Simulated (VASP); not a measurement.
# Si5Ni (an interface model) in VASP: a series of runs

The runs below take Si5Ni (an interface model) through single point, with LDA.

All numbers are computed with VASP 6.6.1; they aren't measurements. Logs are shortened: lines on timing, memory, paths and dates and some standing lists are left out, and cuts for length are marked.

### 1 The cell of the first run

The cell holds layers of an interface, 12 atoms: a = 3.820 Å, b = 3.820 Å, c = 16.013 Å, α = 90.00°, β = 90.00°, γ = 120.00°.

### 2 Single point, LDA

INCAR reads:

```
PREC = Accurate
ENCUT = 520
EDIFF = 1E-7
ISMEAR = 0
SIGMA = 0.1
LREAL = False
LASPH = True
NELM = 60
ALGO = Normal
ISIF = 2
LWAVE = False
LCHARG = False
NBANDS = 42
```

KPOINTS reads:

```
Automatic mesh
0
Gamma
  9 9 2
```

POSCAR reads:

```
Si5Ni
1.0
    3.8197500149      0.0000000000      0.0000000000
   -1.9098750075      3.3080005490      0.0000000000
    0.0000000000      0.0000000000     16.0134533609
Si Ni
10 2
Direct
    0.3329523442      0.6670476558      0.0295785572
   -0.0003785717      1.0003785717      0.0778251932
   -0.0003515777      1.0003515777      0.2239024852
   -0.3336813713      1.3336813713      0.2724798136
   -0.3336794118      1.3336794118      0.4185571045
   -0.6670097604      1.6670097604      0.4668036155
   -0.6669126157      1.6669126157      0.6119078074
   -0.3335555637      1.3335555637      0.6918044893
   -1.0004800067      2.0004800067      0.8045783392
   -0.6671211566      1.6671211566      0.8844745983
   -1.0002289712      1.0002289712      0.6616111500
   -1.3338065233      1.3338065233      0.8347702366
```

Potentials or basis: VASP PAW LDA potentials, release 64 (Si, Ni).

Run with:

```sh
> cat potpaw_LDA.64/Si/POTCAR potpaw_LDA.64/Ni/POTCAR > POTCAR
> mpirun -np 1 vasp_std > vasp.out
```

OUTCAR:

```text
PREC = Accurate
   ENCUT = 520
   EDIFF = 1E-7
   ISMEAR = 0
   LREAL = False
   LASPH = True
   NELM = 60
   ISIF = 2

 ion  position               nearest neighbor table
   1  0.333  0.667  0.030-  10 2.32   2 2.34   2 2.34   2 2.34
   2  1.000  0.000  0.078-   1 2.34   1 2.34   1 2.34   3 2.34
   3  1.000  0.000  0.224-   4 2.34   4 2.34   4 2.34   2 2.34
   4  0.666  0.334  0.272-   3 2.34   3 2.34   3 2.34   5 2.34
   5  0.666  0.334  0.419-   6 2.34   6 2.34   6 2.34   4 2.34
   6  0.333  0.667  0.467-   7 2.32   5 2.34   5 2.34   5 2.34
   7  0.333  0.667  0.612-   6 2.32  11 2.34  11 2.34  11 2.34   8 2.55   8 2.55   8 2.55
   8  0.666  0.334  0.692-  11 2.26  11 2.26  11 2.26  12 2.29   7 2.55   7 2.55   7 2.55   9 2.85
                             9 2.85   9 2.85
   9  1.000  0.000  0.805-  12 2.26  12 2.26  12 2.26  11 2.29  10 2.55  10 2.55  10 2.55   8 2.85
                             8 2.85   8 2.85
  10  0.333  0.667  0.884-   1 2.32  12 2.34  12 2.34  12 2.34   9 2.55   9 2.55   9 2.55
  11  1.000  0.000  0.662-   8 2.26   8 2.26   8 2.26   9 2.29   7 2.34   7 2.34   7 2.34
  12  0.666  0.334  0.835-   9 2.26   9 2.26   9 2.26   8 2.29  10 2.34  10 2.34  10 2.34

  LATTYP: Found a hexagonal cell.
 ALAT       =     3.8197500149
 C/A-ratio  =     4.1922778450

  Lattice vectors:

 A1 = (   3.8197500149,   0.0000000000,   0.0000000000)
 A2 = (  -1.9098750075,   3.3080005490,   0.0000000000)
 A3 = (   0.0000000000,   0.0000000000,  16.0134533609)

Analysis of symmetry for initial positions (statically):
=====================================================================
 Subroutine PRICEL returns:
 Original cell was already a primitive cell.

 Routine SETGRP: Setting up the symmetry group for a
 hexagonal supercell.

 Subroutine GETGRP returns: Found  2 space group operations
 (whereof  2 operations were pure point group operations)
 out of a pool of 24 trial point group operations.

The static configuration has the point symmetry C_1h.

Analysis of symmetry for dynamics (positions and initial velocities):
=====================================================================
 Subroutine PRICEL returns:
 Original cell was already a primitive cell.

 Routine SETGRP: Setting up the symmetry group for a
 hexagonal supercell.

 Subroutine GETGRP returns: Found  2 space group operations
 (whereof  2 operations were pure point group operations)
 out of a pool of 24 trial point group operations.

The dynamic configuration has the point symmetry C_1h.

 Subroutine INISYM returns: Found  2 space group operations
 (whereof  2 operations are pure point group operations),
 and found     1 'primitive' translations

----------------------------------------------------------------------------------------

                                     Primitive cell

  volume of cell :     202.3418

  direct lattice vectors                    reciprocal lattice vectors
     3.819750015  0.000000000  0.000000000     0.261797237  0.151148705  0.000000000
    -1.909875007  3.308000549  0.000000000     0.000000000  0.302297411  0.000000000
     0.000000000  0.000000000 16.013453361     0.000000000  0.000000000  0.062447492

  length of vectors
     3.819750015  3.819750015 16.013453361     0.302297411  0.302297411  0.062447492

  position of ions in fractional coordinates (direct lattice)
     0.332952344  0.667047656  0.029578557
     0.999621428  0.000378572  0.077825193
     0.999648422  0.000351578  0.223902485
     0.666318629  0.333681371  0.272479814
     0.666320588  0.333679412  0.418557105
     0.332990240  0.667009760  0.466803615
     0.333087384  0.666912616  0.611907807
     0.666444436  0.333555564  0.691804489
     0.999519993  0.000480007  0.804578339
     0.332878843  0.667121157  0.884474598
     0.999771029  0.000228971  0.661611150
     0.666193477  0.333806523  0.834770237

  ion indices of the primitive-cell ions
   primitive index   ion index
                 1           1
                 2           2
                 3           3
                 4           4
                 5           5
                 6           6
                 7           7
                 8           8
                 9           9
                10          10
                11          11
                12          12

----------------------------------------------------------------------------------------

 KPOINTS: Automatic mesh

Automatic generation of k-mesh.
 Grid dimensions read from file:
 generate k-points for:    9    9    2

 Generating k-lattice:

  Cartesian coordinates                     Fractional coordinates (reciprocal lattice)
     0.029088582  0.016794301  0.000000000     0.111111111 -0.000000000  0.000000000
     0.000000000  0.033588601  0.000000000     0.000000000  0.111111111  0.000000000
     0.000000000  0.000000000  0.031223746     0.000000000  0.000000000  0.500000000

  Length of vectors
     0.033588601  0.033588601  0.031223746

  Shift w.r.t. Gamma in fractional coordinates (k-lattice)
     0.000000000  0.000000000  0.000000000

 Subroutine IBZKPT returns following result:
 ===========================================

 Found     50 irreducible k-points:

 Following reciprocal coordinates:
            Coordinates               Weight
  0.000000  0.000000  0.000000      1.000000
  0.111111 -0.000000  0.000000      4.000000
 -0.111111  0.111111  0.000000      2.000000
  0.222222 -0.000000  0.000000      4.000000
 -0.222222  0.222222  0.000000      2.000000
  0.333333 -0.000000  0.000000      4.000000
[... 16 lines left out ...]
 -0.222222 -0.444444  0.000000      4.000000
  0.444444  0.333333  0.000000      4.000000
 [... further k-points ...]
   k-points           NKPTS =     50   k-points in BZ     NKDIM =     50   number of bands    NBANDS=     42
   number of dos      NEDOS =    301   number of ions     NIONS =     12
   total plane-waves  NPLWV =  94080
   dimension x,y,z NGX =    28 NGY =   28 NGZ =  120
   dimension x,y,z NGXF=    56 NGYF=   56 NGZF=  240
   ions per type =              10   2
   NGX,Y,Z   is equivalent  to a cutoff of  12.19, 12.19, 12.46 a.u.
   NGXF,Y,Z  is equivalent  to a cutoff of  24.37, 24.37, 24.92 a.u.
 SYSTEM =  unknown system
   PREC   = accura    normal or accurate (medium, high low for compatibility)
   ISTART =      0    job   : 0-new  1-cont  2-samecut
   ICHARG =      2    charge: 1-file 2-atom 10-const
   ISPIN  =      1    spin polarized calculation?
   LNONCOLLINEAR =      F non collinear calculations
   LSORBIT =      F    spin-orbit coupling
   LASPH  =      T    aspherical Exc in radial PAW
   ENCUT  =  520.0 eV  38.22 Ry    6.18 a.u.   7.10  7.10 29.77*2*pi/ulx,y,z
   NELM   =     60;   NELMIN=  2; NELMDL= -5     # of ELM steps
   EDIFF  = 0.1E-06   stopping-criterion for ELM
   LREAL  =      F    real-space projection
   EDIFFG = 0.1E-05   stopping-criterion for IOM
   NSW    =      0    number of steps for IOM
   IBRION =     -1    ionic relax: 0-MD 1-quasi-New 2-CG
   NFREE  =      0    steps in history (QN), initial steepest desc. (CG)
   ISIF   =      2    stress and relaxation
   ISYM   =      2    0-nonsym 1-usesym 2-fastsym
   POTIM  = 0.5000    time-step for ionic-motion
   TEBEG  =    0.0;   TEEND  =   0.0 temperature during run
   PSTRESS=    0.0 pullay stress
   NELECT =      60.0000    total number of electrons
   NUPDOWN=      -1.0000    fix difference up-down
   EMIN   =  10.00;   EMAX   =-10.00  energy-range for DOS
   EFERMI =   0.00;   METHOD = LEGACY
   ISMEAR =     0;   SIGMA  =   0.10  broadening in eV -4-tet -1-fermi 0-gaus
   EFERMI_NEDOS =   21; number of points for ismear=-14 and -15
   IALGO  =     38    algorithm
   IMIX   =      4    mixing-type and parameters
     AMIX     =   0.40;   BMIX     =  1.00
     AMIX_MAG =   1.60;   BMIX_MAG =  1.00
  volume/ion in A,a.u.               =      16.86       113.79
  Fermi-wavevector in a.u.,A,eV,Ry     =   1.091683  2.062983 16.215054  1.191773
  Thomas-Fermi vector in A             =   2.227934
   LORBIT       =      0    0 simple, 1 ext, 2 COOP (PROOUT), +10 PAW based schemes
   GGA     = CA    functional components
   LHFCALC =     F    Hartree Fock is set to
   AEXX    =    0.0000 exact exchange contribution
   IVDW    =     0    specifies the selected vdW correction
   LEPSILON=     F    determine dielectric tensor
   LRPA    =     F    only Hartree local field effects (RPA)
 non-spin polarized calculation
 Gauss-broadening in eV      SIGMA  =   0.10
  energy-cutoff  :      520.00
  volume of cell :      202.34
 maximum number of plane-waves:      5505
   NGX = 15   NGY = 15   NGZ = 59

 number of electron      60.0000001 magnetization

 Free energy of the ion-electron system (eV)
  ---------------------------------------------------
  ext. energy  EPLUGINS =         0.00000000
  ---------------------------------------------------
  free energy    TOTEN  =       -74.97957378 eV

  energy without entropy =      -74.97287214  energy(sigma->0) =      -74.97622296

 E-fermi :   7.2838     XC(G=0): -10.3728

 val. band max:        7.2810553218   @ k =   0.4444  -0.0000   0.0000
 cond. band min:       7.3535206397   @ k =   0.4444   0.4444   0.0000
 fundamental gap:      0.0724653180
 Fermi energy:         7.2837820051

 k-point     1 :       0.0000    0.0000    0.0000
  band No.  band energies     occupation
      1      -5.8045      2.00000
      2      -4.7297      2.00000
      3      -4.6357      2.00000
      4      -3.6389      2.00000
      5      -3.2208      2.00000
      6      -0.2876      2.00000
[... 34 lines left out ...]
     41      10.0335      0.00000
     42      10.0336      0.00000

 k-point     2 :       0.1111   -0.0000    0.0000
  band No.  band energies     occupation
      1      -5.6428      2.00000
      2      -4.5843      2.00000
      3      -4.4861      2.00000
      4      -3.4880      2.00000
      5      -3.0799      2.00000
      6      -0.2210      2.00000
[... 34 lines left out ...]
     41      10.6585      0.00000
     42      10.8539      0.00000

 k-point     3 :      -0.1111    0.1111    0.0000
  band No.  band energies     occupation
      1      -5.6428      2.00000
      2      -4.5843      2.00000
      3      -4.4861      2.00000
      4      -3.4880      2.00000
      5      -3.0799      2.00000
      6      -0.2209      2.00000
[... 34 lines left out ...]
     41      10.6589      0.00000
     42      10.8744      0.00000

 k-point     4 :       0.2222   -0.0000    0.0000
  band No.  band energies     occupation
      1      -5.1632      2.00000
      2      -4.1549      2.00000
      3      -4.0467      2.00000
      4      -3.0448      2.00000
      5      -2.6694      2.00000
      6      -0.1200      2.00000
[... 844 lines left out ...]
     41      12.0737      0.00000
     42      12.1450      0.00000

 k-point    23 :      -0.2222   -0.4444    0.0000
  band No.  band energies     occupation
      1      -2.9394      2.00000
      2      -2.3020      2.00000
      3      -2.2404      2.00000
      4      -1.7568      2.00000
      5      -1.5061      2.00000
      6      -1.1020      2.00000
[... 34 lines left out ...]
     41      12.0751      0.00000
     42      12.1410      0.00000

 k-point    24 :       0.4444    0.3333    0.0000
  band No.  band energies     occupation
      1      -2.9393      2.00000
      2      -2.3020      2.00000
      3      -2.2400      2.00000
      4      -1.7564      2.00000
      5      -1.5065      2.00000
      6      -1.1028      2.00000
[... 34 lines left out ...]
     41      12.0736      0.00000
     42      12.1401      0.00000

 [... further k-points ...]

------------------------ aborting loop because EDIFF is reached ----------------------------------------

  FORCE on cell =-STRESS in cart. coord.  units (eV):
  Direction    XX          YY          ZZ          XY          YZ          ZX
  --------------------------------------------------------------------------------------
  -------------------------------------------------------------------------------------
  Total       -1.2800662     -1.2811114      0.1294177     -0.0009052      0.0023338     -0.0040423
  in kB      -10.1357878    -10.1440639      1.0247522     -0.0071673      0.0184796     -0.0320075
  external PRESSURE =      -6.4183665 kB  Pullay stress =       0.0000000 kB

 VOLUME and BASIS-vectors are now :
 -----------------------------------------------------------------------------
  energy-cutoff  :      520.00
  volume of cell :      202.34
      direct lattice vectors                 reciprocal lattice vectors
     3.819750015  0.000000000  0.000000000     0.261797237  0.151148705  0.000000000
    -1.909875007  3.308000549  0.000000000     0.000000000  0.302297411  0.000000000
     0.000000000  0.000000000 16.013453361     0.000000000  0.000000000  0.062447492

 POSITION                                       TOTAL-FORCE (eV/Angst)
 -----------------------------------------------------------------------------------
     -0.00218      2.20659      0.47365        -0.000057      0.000033     -0.004921
      3.81758      0.00125      1.24625         0.000052     -0.000030     -0.004937
      3.81774      0.00116      3.58545         0.000003     -0.000002      0.001451
      1.90788      1.10382      4.36334        -0.000073      0.000042     -0.001536
      1.90789      1.10381      6.70254         0.000077     -0.000045      0.004855
     -0.00197      2.20647      7.47514         0.000077     -0.000045      0.004836
     -0.00141      2.20615      9.79876         0.000313     -0.000181     -0.000481
      1.90860      1.10340     11.07818        -0.001018      0.000588     -0.034071
      3.81700      0.00159     12.88408         0.001065     -0.000615      0.033859
     -0.00260      2.20684     14.16349        -0.000437      0.000252      0.000391
      3.81844      0.00076     10.59468         0.000017     -0.000010     -0.015865
      1.90716      1.10423     13.36755        -0.000020      0.000012      0.016418
 -----------------------------------------------------------------------------------
    total drift:                               -0.000019      0.000010      0.000423

  FREE ENERGIE OF THE ION-ELECTRON SYSTEM (eV)
  ---------------------------------------------------
  free  energy   TOTEN  =       -74.9795737783 eV

  energy  without entropy=      -74.9728721427  energy(sigma->0) =      -74.97622296
```

It took 10 min on 1 thread of Intel Xeon 8481C, shared host; peak memory 0.45 GiB.

What came out:

| Item | Value |
| --- | --- |
| Free energy | -74.9796 eV |
| Pressure | -0.6 GPa |
| Largest force | 0.034 eV/Å |
| Band gap on the k mesh | zero (bands 30 and 31 overlap by 2.17 eV) |

Forces on the atoms (eV/Å):
```
Si   0.000  0.000 -0.005
Si   0.000  0.000 -0.005
Si   0.000  0.000  0.001
Si   0.000  0.000 -0.002
Si   0.000  0.000  0.005
Si   0.000  0.000  0.005
Si   0.000  0.000  0.000
Si  -0.001  0.001 -0.034
Si   0.001 -0.001  0.034
Si   0.000  0.000  0.000
Ni   0.000  0.000 -0.016
Ni   0.000  0.000  0.016
```

Levels at points of the mesh, in eV from the Fermi level:
| k point | band 26 | band 27 | band 28 | band 29 | band 30 | band 31 | band 32 | band 33 | band 34 | band 35 |
| --- | --- | --- | --- | --- | --- | --- | --- | --- | --- | --- |
| (0.00, 0.00, 0.00) | -0.02 | 0.15 | 0.15 | 1.16 | 1.31 | 1.31 | 1.49 | 1.51 | 2.09 | 2.09 |
| (0.00, 0.00, 0.50) | -0.48 | 0.12 | 0.12 | 1.31 | 1.35 | 1.37 | 1.37 | 1.76 | 1.97 | 1.97 |

Spin polarisation is off, so any magnetic state and its effect on volume and gap are missing.

(Continued in part 2 of 2.)

The gap in the log of VASP goes by the Fermi energy; the results here count the filled bands.